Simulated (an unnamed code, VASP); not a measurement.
## Co: VASP beside the unnamed code

File INCAR:

```
  PREC = Accurate
  ENCUT = 520
  EDIFF = 1E-6
  ISMEAR = 0
  SIGMA = 0.15
  LREAL = F
  LASPH = T
  NELM = 150
  ALGO = Fast
  ISIF = 2
  LWAVE = F
  LCHARG = F
  ISPIN = 2
  MAGMOM = 1.8 1.8
  LORBIT = 11
  LMAXMIX = 4
  GGA = PS
  NBANDS = 20
  KPAR = 4
```

File KPOINTS:

```
regular mesh
0
Gamma
  18 18 8
```

File POSCAR:

```
Co
1.0
    2.4564223054      0.0000000000      0.0000000000
   -1.2282111527      2.1273241189      0.0000000000
    0.0000000000      0.0000000000      3.9694136133
Co
2
Direct
    0.3676543106      0.6639901137      0.2607662013
    0.6323456894      0.3360098863      0.7392337987
```

Input for the unnamed code:

```yaml
crystal:
  lattice:
    - [2.4564223054, 0.0, 0.0]
    - [-1.2282111527, 2.1273241189, 0.0]
    - [0.0, 0.0, 3.9694136133]
  atoms:
    - { symbol: Co, position: [0.3676543106, 0.6639901137, 0.2607662013], spin: 1.8 }
    - { symbol: Co, position: [0.6323456894, 0.3360098863, 0.7392337987], spin: 1.8 }
basis:
  ecutwfc: 420
kpoints:
  mp_grid: { grid: [18, 18, 8] }
hamiltonian:
  xc: pbesol
scf:
  occupations: { method: gaussian, width: 0.15 }
output:
  forces: true
  stress: true
  eigenvalues: true
  populations: true
magnetization:
  spin_polarized: true
```

Change from the starting cell: all atoms moved at random, sigma 0.05 Å a component.

Alike in both runs: task single point; functional PBEsol; k mesh 18 × 18 × 8; occupations gaussian, width 0.15 eV; collinear spin.

|  | VASP | unnamed code |
| --- | --- | --- |
| version | VASP 6.6.1 | unnamed code |
| potentials or method | VASP PAW PBE potentials, release 64 (Co) | scalar-relativistic, plane waves, PAW |
| plane-wave cutoff (eV) | 520 | 420 |
| valence electrons in the cell | 18 | 34 |

The unnamed code gave:

```
gap on the k mesh at the Fermi level (eV)                     : none
pressure (GPa)                                                : 2.3
traceless stress, the component that is largest in VASP (GPa) : -3.87
rms of the force components (eV/Å)                            : 0.549
net moment per atom (μB)                                      : 1.59
size of the moment on the site where the two differ most (μB) : 1.65
```

Problem. Estimate VASP's values.

Solution. gap on the k mesh at the Fermi level (eV): none; pressure (GPa): 1.4; traceless stress, the component that is largest in VASP (GPa): -3.79; rms of the force components (eV/Å): 0.534; net moment per atom (μB): 1.58; size of the moment on the site where the two differ most (μB): 1.58.

VASP's potentials were made for PBE, not for PBEsol. Site moments also hang on the region over which each program counts them. Atom by atom the forces differ by 0.015 eV/Å (rms over components). A gap of «none» marks a metal or a gap that the smearing closes. The functional is the same, so the differences come from potentials, cutoffs and numerics. VASP's potentials hold 18 valence electrons a cell and the unnamed code's 34, so a difference there can come from the potentials and not from the codes.

Run times:

- unnamed code: 114 s of wall time on 1 thread of an Arm Neoverse V1, started by `dft run input.yaml --threads 1 --pin off --max-ram 2560MiB --backend cpu --events-out ev --progress --plain --runs-dir out`.

Each run was timed once on a shared host, so it is rough. A time includes anything else that the run computed. The unnamed code was a development build.
